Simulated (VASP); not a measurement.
## PtSe2: relaxation of cell and atoms with PBE

Crystal: PtSe2.

```
CELL_PARAMETERS angstrom
3.75354 0.00000 0.00000
-1.87677 3.25066 0.00000
0.00000 0.00000 6.30487
ATOMIC_POSITIONS crystal
Pt 0.00000 0.00000 0.00000
Se 0.66667 0.33333 0.79293
Se 0.33333 0.66667 0.20707
```

| Item | Value |
| --- | --- |
| Program | VASP 6.6.1 |
| Task | relaxation of cell and atoms |
| Functional | PBE |
| Potentials or basis | VASP PAW PBE potentials, release 64 (Pt, Se) |
| Cutoff | 600 eV |
| k mesh | 12 × 12 × 4 |
| Occupations | gaussian, width 0.02 eV |
| Spin | no spin polarisation |
| Dipole correction | no |
| Further INCAR settings | ALGO = Normal; EDIFF = 1e-06; IBRION = 2; EDIFFG = -0.005; NSW = 100; ISIF = 3 |

```yaml
Relaxed_volume: 26.28 Å³/atom
Relaxed_cell: a = 3.751 Å, b = 3.751 Å, c = 6.469 Å, α = 90.00°, β = 90.00°, γ = 120.00°
Space_group_after_relaxing_to_0.1_Å: P-3m1 (No. 164)
Energy_gained_by_relaxing: 0.1 meV/atom
Ionic_steps: 18
Pressure_after_relaxing: 0.0 GPa
Band_gap_on_the_k_mesh: 0.85 eV (least direct gap 1.01 eV)
```

Forces in eV/Å, atoms in the order of the input:
```
Pt   0.000  0.000  0.000
Se   0.000  0.000 -0.002
Se   0.000  0.000  0.002
```

The path:
```
step  energy change (eV)  largest force (eV/Å)  pressure (GPa)  volume (Å³)
   1              0.0000                0.0037            0.00        76.93
   2              0.0000                0.0037            0.01        76.93
   3              0.0000                0.0038            0.05        76.95
   4              0.0000                0.0060            0.04        76.97
   5              0.0000                0.0128           -0.01        77.03
   6              0.0000                0.0150           -0.01        77.05
   7              0.0000                0.0187           -0.03        77.08
   8              0.0000                0.0168           -0.02        77.06
   9              0.0000                0.0167           -0.02        77.08
  10             -0.0001                0.0167           -0.03        77.13
  11             -0.0001                0.0171           -0.04        77.24
  12             -0.0002                0.0180           -0.03        77.45
  13             -0.0003                0.0191           -0.04        77.88
  14             -0.0004                0.0197           -0.05        78.74
  15              0.0000                0.0612            0.39        78.71
  16             -0.0004                0.0024            0.04        78.74
  17             -0.0004                0.0074           -0.01        78.92
  18             -0.0004                0.0021            0.02        78.83
```

Final structure:
```xyz
3
Lattice="3.7512 0.0000 0.0000 -1.8756 3.2487 0.0000 0.0000 0.0000 6.4689" Properties=species:S:1:pos:R:3 pbc="T T T"
Pt    0.0000    0.0000    0.0000
Se    1.8756    1.0829    5.1625
Se    0.0000    2.1658    1.3064
```

Levels at points of the mesh, in eV from the valence-band top:
```tsv
k point	band 7	band 8	band 9	band 10	band 11	band 12	band 13	band 14	band 15
(0.00, 0.00, 0.00)	-3.06	-1.62	-0.28	-0.28	-0.21	2.62	2.62	4.17	5.18
(0.50, 0.00, 0.00)	-2.55	-2.50	-2.17	-2.12	-1.88	1.92	2.50	4.66	6.04
(0.00, 0.00, 0.50)	-3.06	-1.38	-1.31	-0.31	-0.31	2.69	2.69	5.26	5.83
(0.50, 0.00, 0.50)	-2.55	-2.55	-2.23	-2.06	-1.38	2.14	2.33	4.38	5.70
```

It took 12 min on 1 thread of Intel(R) Xeon(R) Platinum 8375C CPU @ 2.90GHz (Ice Lake), on a shared host, peak memory 0.29 GiB.

Caveat: spin-orbit coupling is left out, which moves the levels of the heavy elements; this functional lacks dispersion, which binds layers or chains, so the pressure and a relaxed spacing across them are unreliable. A k mesh can miss the band edges.
